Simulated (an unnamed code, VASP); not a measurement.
# CsCl: VASP beside the unnamed code

File POSCAR:

```
CsCl
1.0
    0.0000000000      3.9056403010      3.9896115675
    3.9056403010      0.0000000000      3.9896115675
    3.9056403010      3.9056403010      0.0000000000
Cs Cl
1 1
Direct
    0.0000000000      0.0000000000      0.0000000000
    0.2500000000      0.2500000000      0.2500000000
```

The input INCAR.step1:

```
ALGO = Normal
EDIFF = 1E-5
ENCUT = 550
GGA = PE
GGA_COMPAT = F
ISMEAR = 0
LASPH = T
LCHARG = F
LREAL = F
LWAVE = T
NBANDS = 15
NELM = 120
PREC = Accurate
SIGMA = 0.01
```

Contents of INCAR.step2:

```
ALGO = Normal
EDIFF = 1E-6
ENCUT = 550
GGA_COMPAT = F
ISIF = 2
ISMEAR = 0
ISTART = 1
LASPH = T
LCHARG = F
LMIXTAU = T
LREAL = F
LWAVE = F
METAGGA = R2SCAN
NBANDS = 15
NELM = 120
PREC = Accurate
SIGMA = 0.01
```

KPOINTS

```
k-points
0
Gamma
  6 6 6
```

Input for the unnamed code:

```yaml
crystal:
  lattice:
    - [0.0, 3.905640301, 3.9896115675]
    - [3.905640301, 0.0, 3.9896115675]
    - [3.905640301, 3.905640301, 0.0]
  atoms:
    - { symbol: Cs, position: [0.0, 0.0, 0.0] }
    - { symbol: Cl, position: [0.25, 0.25, 0.25] }
kpoints:
  mp_grid: { grid: [6, 6, 6] }
  band_path:
    path:
      - [0.0, 0.0, 0.0]
      - [-0.5, -0.5, 0.0]
      - [-0.375, -0.375, 0.25]
      - [-0.375, 0.0, 0.375]
      - [0.0, 0.0, 0.5]
      - [-0.5, -0.25, 0.25]
    npoints: 1
hamiltonian:
  xc: r2scan
scf:
  occupations: { method: fixed }
  n_extra_bands: 4
output:
  forces: true
  stress: true
  eigenvalues: true
```

Change from the starting cell: uniaxial_z strain +2.1%.

Alike in both runs: task single point; functional r2SCAN; k mesh 6 × 6 × 6; no spin polarisation.

|  | VASP | unnamed code |
| --- | --- | --- |
| version | VASP 6.6.1 | unnamed code |
| potentials or method | VASP PAW PBE potentials, release 64 (Cs_sv, Cl) | plane waves, PAW |
| plane-wave cutoff (eV) | 550 | 500 |
| occupations | gaussian, width 0.01 eV | fixed |
| valence electrons in the cell | 16 | 16 |

|  | VASP | unnamed code | unnamed code less VASP |
| --- | --- | --- | --- |
| gap on the k mesh at the Fermi level (eV) | 4.90 | 4.91 | +0.006 |
| pressure (GPa) | -0.2 | -0.2 | -0.01 |

VASP's potentials were made for PBE, not for r2SCAN.

Spin-orbit coupling is off throughout.

How long it took:

|  | VASP | unnamed code |
| --- | --- | --- |
| wall time | not given | 11 s |
| run on | 1 core | 4 threads |
| processor | AMD EPYC 7R13 | not recorded |
| launch command | `mpirun -np 1 vasp_std > vasp.out` | `dft run input.yaml --threads 4 --pin off --max-ram 3686MiB --backend cpu --events-out ev --progress --plain --runs-dir out` |

Each run was timed once on a shared host, so it is rough. A run may also have computed things that aren't shown. The unnamed code was a development build.
